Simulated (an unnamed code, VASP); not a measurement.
**One calculation of V, two programs**

```
V
1.0
    -1.50419    1.50419    1.50419
     1.50419   -1.50419    1.50419
     1.50419    1.50419   -1.50419
V
1
Direct
  0.00000 0.00000 0.00000
```

Alike in both runs: task single point; functional r2SCAN; dispersion D3(BJ); k mesh 12 × 12 × 12; occupations fermi-dirac, width 0.05 eV; collinear spin.

|  | VASP | unnamed code |
| --- | --- | --- |
| version | VASP 6.6.1 | unnamed code |
| potentials or method | VASP PAW PBE potentials, release 64 (V_sv) | unnamed-code PAW |
| plane-wave cutoff (eV) | 520 | 500 |
| valence electrons in the cell | 13 | 13 |

```tsv
	VASP	unnamed code	unnamed code less VASP
gap on the k mesh at the Fermi level (eV)	none	none	-
pressure (GPa)	-7.8	-7.1	+0.70
net moment per atom (μB)	0.00	0.52	+0.517
size of the moment on the site where the two differ most (μB)	0.00	0.42	+0.418
```

The net moments are unlike, so the other rows may belong to different states. VASP's potentials were made for PBE, not for r2SCAN. Site moments also hang on the region over which each program counts them. A gap of «none» marks a metal or a gap that the smearing closes.

Noted on the unnamed code's run: the magnetic or orbital state may not be the lowest.

Time and hardware:

|  | VASP | unnamed code |
| --- | --- | --- |
| wall time | not given | 6.5 s |
| run on | 1 core | 2 threads |
| processor | Intel Xeon 6975P-C (Granite Rapids) | Arm Neoverse N1 |
| launch command | `mpirun -np 1 vasp_std > vasp.out` | `dft run input.yaml --threads 2 --pin off --max-ram 5120MiB --backend cpu --events-out ev --progress --plain --runs-dir out` |

Each time is that of a single run on a host shared with other jobs, which can slow it. A run may also have computed things that aren't shown. The unnamed code was a development build. These times show the scale of the cost.
